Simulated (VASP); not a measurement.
Input of a VASP 6.6.1 run:

Contents of INCAR:

```
PREC     = Accurate       # precision mode
ENCUT    = 520            # plane-wave cutoff, eV
EDIFF    = 1E-6           # SCF threshold, eV
ISMEAR   = -1             # smearing method
SIGMA    = 0.15           # smearing width, eV
LREAL    = F              # projectors in reciprocal space
LASPH    = T              # aspherical terms in the spheres
NELM     = 60             # most SCF steps
ALGO     = Normal         # electronic algorithm
ISIF     = 2              # what is computed and relaxed
LWAVE    = F              # write WAVECAR
LCHARG   = T              # write CHGCAR
LELF     = T              # ELF
LVHAR    = T            
NBANDS   = 22             # bands
```

KPOINTS

```
regular mesh
0
Gamma
  18 18 10
```

Contents of POSCAR:

```
Rh
1.0
    2.6537800239      0.0000000000      0.0000000000
   -1.3268900120      2.2982409168      0.0000000000
    0.0000000000      0.0000000000      4.2793020978
Rh
2
Direct
    0.6666666667      0.3333333333      0.7500000000
    0.3333333333      0.6666666667      0.2500000000
```

Potentials or basis: VASP PAW LDA potentials, release 64 (Rh_pv).

Run with:

```console
$ cat potpaw_LDA.64/Rh_pv/POTCAR > POTCAR
$ mpirun -np 1 vasp_std > vasp.out
```

Problem. Estimate the pressure.

Solution. 7.5 GPa.

Problem. Estimate the band gap on the k mesh.

Solution. Zero (bands 15 and 16 overlap by 2.67 eV).

Caveat: the cell stands under pressure.

Time and hardware: the LDA single point behind this (2 atoms in its input) took 32 s on one MPI rank of Intel Xeon 6975P-C (Granite Rapids). The host was shared, so the time is rough.
